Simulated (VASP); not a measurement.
Wanted: the native input for a VASP 6.6.1 run.

| Property | Result |
| --- | --- |
| Task | single point |
| Functional | PBEsol |
| Potentials or basis | VASP PAW PBE potentials, release 64 (Si, W_sv) |
| Cutoff | 520 eV |
| k mesh | 12 × 12 × 6 |
| Occupations | gaussian, width 0.1 eV |
| Spin | no spin polarisation |
| Dipole correction | no |
| Further INCAR settings | ALGO = Fast; EDIFF = 1e-07; NBANDS = 31 |

The structure of Si2W lies in POSCAR:

```
Si2W
1.0
    3.1544620687      0.0000000000      0.0000000000
    0.0000000000      3.1544620687      0.0000000000
    0.0000000000      0.0000000000      7.8860741213
Si W
4 2
Direct
    0.0000000000      0.0000000000      0.3344989451
    0.5000000000      0.5000000000      0.1655010549
    0.5000000000      0.5000000000      0.8344989451
    0.0000000000      0.0000000000      0.6655010549
    0.0000000000      0.0000000000      0.0000000000
    0.5000000000      0.5000000000      0.5000000000
```

This cell differs from its parent crystal: biaxial strain in the a-b plane: -1.5 %.

These files were run (other wordings do the same):

INCAR

```
SYSTEM = Si2W
PREC = Accurate
ENCUT = 520
EDIFF = 1E-7
ISMEAR = 0
SIGMA = 0.1
LREAL = .FALSE.
LASPH = .TRUE.
NELM = 80
ALGO = Fast
ISIF = 2
LWAVE = .FALSE.
LCHARG = .FALSE.
GGA = PS
NBANDS = 31
```

KPOINTS

```
regular mesh
0
G
  12 12 6
  0 0 0
```

Potentials or basis: VASP PAW PBE potentials, release 64 (Si, W_sv).

Launch:

```bash
$ cat potpaw_PBE.64/Si/POTCAR potpaw_PBE.64/W_sv/POTCAR > POTCAR
$ mpirun -np 1 vasp_std > vasp.out
```

Results of the run:

| Quantity | Value |
| --- | --- |
| Pressure | 5.3 GPa |
| Largest force | 0.061 eV/Å |
| Band gap on the k mesh | zero (bands 22 and 23 overlap by 1.18 eV) |

Caveat: the cell differs from its parent crystal (biaxial strain in the a-b plane: -1.5 %); the stress differs along the axes, from -1 to 9 GPa; the PAW data sets were made with another functional, which shifts forces and pressure a little; spin-orbit coupling is left out, which moves the levels of the heavy elements.

It took 7 min on 1 thread of Oxide Virtual Turin-like Processor (shared host), peak memory 0.3 GiB.
